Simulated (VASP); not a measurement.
Wanted: the native input for a VASP 6.6.1 run.

| Quantity | Value |
| --- | --- |
| Task | single point |
| Functional | PBE |
| Potentials or basis | VASP PAW PBE potentials, release 64 (Co) |
| Cutoff | 520 eV |
| k mesh | 14 × 14 × 8 |
| Occupations | gaussian, width 0.3 eV |
| Spin | collinear spin, ferromagnetic start |
| Starting moments | [1.69, 1.69] μB |
| Dipole correction | no |
| Further INCAR settings | ALGO = Normal; EDIFF = 1e-07; NBANDS = 20 |

The structure of Co lies in POSCAR:

```
Co
1.0
    2.4935221926      0.0000000000      0.0000000000
   -1.2467610963      2.1594535637      0.0000000000
    0.0000000000      0.0000000000      4.0277844638
Co
2
Direct
    0.3333333333      0.6666666667      0.2500000000
    0.6666666667      0.3333333333      0.7500000000
```

One way to write it, as run:

INCAR

```
PREC     = Accurate       # precision mode
ENCUT    = 520            # plane-wave cutoff, eV
EDIFF    = 1E-7           # SCF threshold, eV
ISMEAR   = 0              # smearing method
SIGMA    = 0.3            # smearing width, eV
LREAL    = False          # projectors in reciprocal space
LASPH    = True           # aspherical terms in the spheres
NELM     = 150            # most SCF steps
ALGO     = Normal         # electronic algorithm
ISIF     = 2              # what is computed and relaxed
LWAVE    = False          # write WAVECAR
LCHARG   = False          # write CHGCAR
ISPIN    = 2              # spin polarisation
MAGMOM   = 1.69 1.69      # initial moments
LORBIT   = 11             # projections on sites
LMAXMIX  = 4              # l up to which the mixer works
GGA      = PE             # functional
NBANDS   = 20             # bands
```

KPOINTS

```
Automatic mesh
0
Gamma
  14 14 8
```

Potentials or basis: VASP PAW PBE potentials, release 64 (Co).

Run with:

```console
$ cat potpaw_PBE.64/Co/POTCAR > POTCAR
$ mpirun -np 1 vasp_std > vasp.out
```

Results of the run:

```yaml
Pressure: -0.2 GPa
Net_moment: 3.19 μB per cell
Site_moments: Co +1.61 μB
Valence_electrons_inside_the_program's_atomic_spheres: Co 8.27
```

Caveat: so wide a smearing shifts energies and pressures.

It took 45 s on 1 thread of Intel(R) Xeon(R) 6975P-C (Granite Rapids) (shared host), peak memory 0.19 GiB.
